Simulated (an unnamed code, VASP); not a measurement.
**Two plane-wave programs on NiGe**

```xyz
8
Lattice="5.3810 0.0000 0.0000 0.0000 3.4280 0.0000 0.0000 0.0000 5.8110" Properties=species:S:1:pos:R:3 pbc="T T T"
Ge    1.6789    2.5710    5.3287
Ge    3.7021    0.8570    0.4823
Ge    1.0116    0.8570    2.4232
Ge    4.3694    2.5710    3.3878
Ni    2.6636    2.5710    1.8014
Ni    2.7174    0.8570    4.0096
Ni    0.0269    0.8570    4.7069
Ni    5.3541    2.5710    1.1041
```

Alike in both runs: task single point; functional PBEsol; k mesh 5 × 8 × 5; occupations fermi-dirac, width 0.05 eV; collinear spin.

|  | VASP | unnamed code |
| --- | --- | --- |
| version | VASP 6.6.1 | unnamed code |
| potentials or method | VASP PAW PBE potentials, release 64 (Ge_d, Ni) | unnamed-code PAW |
| plane-wave cutoff (eV) | 520 | 420 |
| valence electrons in the cell | 96 | 128 |

The unnamed code gave:

* gap on the k mesh at the Fermi level (eV): none
* pressure (GPa): -3.2
* traceless stress, the component that is largest in VASP (GPa): -0.99
* rms of the force components (eV/Å): 0.076
* net moment per atom (μB): 0.00

**Question.** Estimate VASP's values.

**Answer.** gap on the k mesh at the Fermi level (eV): none; pressure (GPa): -3.0; traceless stress, the component that is largest in VASP (GPa): -0.95; rms of the force components (eV/Å): 0.079; net moment per atom (μB): 0.00.

VASP's potentials were made for PBE, not for PBEsol. Atom by atom the forces differ by 0.003 eV/Å (rms over components). A gap of «none» marks a metal or a gap that the smearing closes. With one functional, cell and mesh, what is left measures potentials, basis and numerics. VASP's potentials hold 96 valence electrons a cell and the unnamed code's 128, so a difference there can come from the potentials and not from the codes.

Cost of the runs:

- unnamed code: 120 s of wall time on 4 threads of an Arm Neoverse V1, started by `dft run input.yaml --threads 4 --pin off --max-ram 11264MiB --backend cpu --events-out ev --progress --plain --runs-dir out`.

Each time is that of a single run on a host shared with other jobs, which can slow it. A time includes anything else that the run computed. The unnamed code was a development build. These times show the scale of the cost.
